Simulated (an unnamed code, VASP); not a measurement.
HfN in VASP and in the unnamed code

INCAR

```
PREC     = Accurate       # precision mode
ENCUT    = 600            # plane-wave cutoff, eV
EDIFF    = 1E-6           # SCF threshold, eV
ISMEAR   = 1              # smearing method
SIGMA    = 0.1            # smearing width, eV
LREAL    = Auto         
LASPH    = True           # aspherical terms in the spheres
NELM     = 120            # most SCF steps
ALGO     = Normal         # electronic algorithm
ISIF     = 2              # what is computed and relaxed
LWAVE    = False          # write WAVECAR
LCHARG   = True           # write CHGCAR
LELF     = True           # ELF
LVHAR    = True         
NBANDS   = 142            # bands
GGA_COMPAT= False
```

File KPOINTS:

```
Automatic mesh
0
Gamma
  2 2 2
```

The input POSCAR:

```
HfN
1.0
   -4.5478633472      4.5478633472      4.5478633472
    4.5478633472     -4.5478633472      4.5478633472
    4.5478633472      4.5478633472     -4.5478633472
Hf N
16 16
Direct
    0.0000000000      0.0000000000      0.0000000000
    0.0000000000      0.2500000000      0.7500000000
    0.0000000000      0.5000000000      0.5000000000
    0.0000000000      0.7500000000      0.2500000000
    0.2500000000      0.0000000000      0.7500000000
    0.2500000000      0.2500000000      0.5000000000
    0.2500000000      0.5000000000      0.2500000000
    0.2500000000      0.7500000000      0.0000000000
    0.5000000000      0.0000000000      0.5000000000
    0.5000000000      0.2500000000      0.2500000000
    0.5000000000      0.5000000000      0.0000000000
    0.5000000000      0.7500000000      0.7500000000
    0.7500000000      0.0000000000      0.2500000000
    0.7500000000      0.2500000000      0.0000000000
    0.7500000000      0.5000000000      0.7500000000
    0.7500000000      0.7500000000      0.5000000000
    0.0000000000      0.0000000000      0.5000000000
    0.0000000000      0.2500000000      0.2500000000
    0.0000000000      0.5000000000      0.0000000000
    0.0000000000      0.7500000000      0.7500000000
    0.2500000000      0.0000000000      0.2500000000
    0.2500000000      0.2500000000      0.0000000000
    0.2500000000      0.5000000000      0.7500000000
    0.2500000000      0.7500000000      0.5000000000
    0.5000000000      0.0000000000      0.0000000000
    0.5000000000      0.2500000000      0.7500000000
    0.5000000000      0.5000000000      0.5000000000
    0.5000000000      0.7500000000      0.2500000000
    0.7500000000      0.0000000000      0.7500000000
    0.7500000000      0.2500000000      0.5000000000
    0.7500000000      0.5000000000      0.2500000000
    0.7500000000      0.7500000000      0.0000000000
```

Input for the unnamed code:

```yaml
crystal:
  lattice:
    - [-4.5478633472, 4.5478633472, 4.5478633472]
    - [4.5478633472, -4.5478633472, 4.5478633472]
    - [4.5478633472, 4.5478633472, -4.5478633472]
  atoms:
    - { symbol: Hf, position: [0.0, 0.0, 0.0] }
    - { symbol: Hf, position: [0.0, 0.25, 0.75] }
    - { symbol: Hf, position: [0.0, 0.5, 0.5] }
    - { symbol: Hf, position: [0.0, 0.75, 0.25] }
    - { symbol: Hf, position: [0.25, 0.0, 0.75] }
    - { symbol: Hf, position: [0.25, 0.25, 0.5] }
    - { symbol: Hf, position: [0.25, 0.5, 0.25] }
    - { symbol: Hf, position: [0.25, 0.75, 0.0] }
    - { symbol: Hf, position: [0.5, 0.0, 0.5] }
    - { symbol: Hf, position: [0.5, 0.25, 0.25] }
    - { symbol: Hf, position: [0.5, 0.5, 0.0] }
    - { symbol: Hf, position: [0.5, 0.75, 0.75] }
    - { symbol: Hf, position: [0.75, 0.0, 0.25] }
    - { symbol: Hf, position: [0.75, 0.25, 0.0] }
    - { symbol: Hf, position: [0.75, 0.5, 0.75] }
    - { symbol: Hf, position: [0.75, 0.75, 0.5] }
    - { symbol: "N", position: [0.0, 0.0, 0.5] }
    - { symbol: "N", position: [0.0, 0.25, 0.25] }
    - { symbol: "N", position: [0.0, 0.5, 0.0] }
    - { symbol: "N", position: [0.0, 0.75, 0.75] }
    - { symbol: "N", position: [0.25, 0.0, 0.25] }
    - { symbol: "N", position: [0.25, 0.25, 0.0] }
    - { symbol: "N", position: [0.25, 0.5, 0.75] }
    - { symbol: "N", position: [0.25, 0.75, 0.5] }
    - { symbol: "N", position: [0.5, 0.0, 0.0] }
    - { symbol: "N", position: [0.5, 0.25, 0.75] }
    - { symbol: "N", position: [0.5, 0.5, 0.5] }
    - { symbol: "N", position: [0.5, 0.75, 0.25] }
    - { symbol: "N", position: [0.75, 0.0, 0.75] }
    - { symbol: "N", position: [0.75, 0.25, 0.5] }
    - { symbol: "N", position: [0.75, 0.5, 0.25] }
    - { symbol: "N", position: [0.75, 0.75, 0.0] }
basis:
  ecutwfc: 420
  xc_grid: 2
hamiltonian:
  xc: lda
  pseudopotentials: { kind: paw, paw: { folder: soft_1 } }
kpoints:
  mp_grid: { grid: [2, 2, 2] }
scf:
  occupations: { method: methfessel_paxton, width: 0.1 }
  max_iter: 120
output:
  forces: true
  stress: true
```

Alike in both runs: task single point; functional LDA; k mesh 2 × 2 × 2; occupations methfessel-paxton of order 1, width 0.1 eV; no spin polarisation.

```csv
,VASP,unnamed code
version,VASP 6.6.1,unnamed code
potentials or method,"VASP PAW LDA potentials, release 64 (Hf_pv, N)",plane-wave PAW DFT
plane-wave cutoff (eV),600,420
valence electrons in the cell,240,496
```

```csv
,VASP,unnamed code,unnamed code less VASP
pressure (GPa),-15.1,-13.7,+1.38
```

The unnamed code warns that its potentials were made for another functional, while VASP's fit it. LDA's correlation is that of Perdew and Zunger in VASP and of Perdew and Wang (1992) in the unnamed code. VASP's potentials hold 240 valence electrons a cell and the unnamed code's 496, so a difference there can come from the potentials and not from the codes.

The k mesh is coarse, so the values compare programs but aren't converged. Neither program's run includes spin-orbit coupling.

Time and hardware:

|  | VASP | unnamed code |
| --- | --- | --- |
| wall time | not given | 10 s |
| run on | 1 core | 2 threads |
| processor | virtual AMD Turin | AMD EPYC 7R13 (Zen 3) |
| GPUs | none | 1 NVIDIA H100 GPU |
| launch command | `mpirun -np 1 vasp_std > vasp.out` | not recorded |

Each time is that of a single run on a shared host, so it is rough. A time includes anything else that the run computed. The unnamed code was a development build.
